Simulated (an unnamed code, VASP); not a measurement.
**One calculation of Li3Os, two programs**

The input INCAR:

```
PREC = Accurate ; ENCUT = 600
EDIFF = 1E-6 ; ISMEAR = 0
SIGMA = 0.1 ; LREAL = False
LASPH = True ; NELM = 100
ALGO = Fast ; ISIF = 3
LWAVE = False ; LCHARG = False
GGA = PE ; IBRION = 2
NSW = 100 ; EDIFFG = -0.01
```

The input KPOINTS:

```
Automatic mesh
0
Gamma
  12 12 18
```

POSCAR

```
Li3Os
1.0
    5.0856127057      0.0000000000      0.0000000000
   -2.5428063529      4.4042697970      0.0000000000
    0.0000000000      0.0000000000      2.4325599793
Li Os
3 1
Direct
    0.5000000000      0.5000000000      0.5000000000
    0.0000000000      0.5000000000      0.5000000000
    0.5000000000      0.0000000000      0.5000000000
    0.0000000000      0.0000000000      0.0000000000
```

Input for the unnamed code:

```yaml
crystal:
  lattice:
    - [5.0856127057, 0.0, 0.0]
    - [-2.5428063529, 4.404269797, 0.0]
    - [0.0, 0.0, 2.4325599793]
  atoms:
    - { symbol: Li, position: [0.5, 0.5, 0.5] }
    - { symbol: Li, position: [0.0, 0.5, 0.5] }
    - { symbol: Li, position: [0.5, 0.0, 0.5] }
    - { symbol: Os, position: [0.0, 0.0, 0.0] }
basis:
  ecutwfc: 420
kpoints:
  mp_grid: { grid: [12, 12, 18] }
hamiltonian:
  xc: pbe
scf:
  occupations: { method: gaussian, width: 0.1 }
output:
  forces: true
  stress: true
  eigenvalues: true
relax:
  adjacent_minimum: "off"
  f_tol: 0.01
  max_steps: 80
  cell: { stress_tol: 0.05 }
```

Alike in both runs: task relaxation of cell and atoms; functional PBE; k mesh 12 × 12 × 18; occupations gaussian, width 0.1 eV; no spin polarisation.

|  | VASP | unnamed code |
| --- | --- | --- |
| version | VASP 6.6.1 | unnamed code |
| potentials or method | VASP PAW PBE potentials, release 64 (Li_sv, Os) | scalar-relativistic, plane waves, PAW |
| plane-wave cutoff (eV) | 600 | 420 |
| valence electrons in the cell | 17 | 25 |

The unnamed code gave:

| Quantity | Value |
| --- | --- |
| gap on the k mesh at the Fermi level, each at its own relaxed structure (eV) | none |
| relaxed volume (Å³/atom) | 13.64 |
| relaxed length of the cell vector where the two differ most in proportion (Å) | 2.436 |

What did VASP give for the same quantities?

gap on the k mesh at the Fermi level, each at its own relaxed structure (eV): none; relaxed volume (Å³/atom): 13.60; relaxed length of the cell vector where the two differ most in proportion (Å): 2.433.

A gap of «none» marks a metal or a gap that the smearing closes. VASP's potentials hold 17 valence electrons a cell and the unnamed code's 25, so a difference there can come from the potentials and not from the codes.

Neither program's run includes spin-orbit coupling. Noted on VASP's run: the cutoff is under 1.25 times that of the potentials, so the pressure is a little rough.

How long it took:

|  | unnamed code | VASP |
| --- | --- | --- |
| wall time | 36 s | not given |
| run on | 1 thread | 1 core |
| processor | Arm Neoverse V2 | AMD EPYC 9R45 (Zen 5) |
| launch command | `dft run input.yaml --threads 1 --pin off --max-ram 2560MiB --backend cpu --events-out ev --progress --plain --runs-dir out` | `mpirun -np 1 vasp_std > vasp.out` |

Each time is that of a single run on a shared host, so it is rough. The unnamed code's time covers its whole relaxation, of 4 steps. The unnamed code was a development build. These times show the scale of the cost.
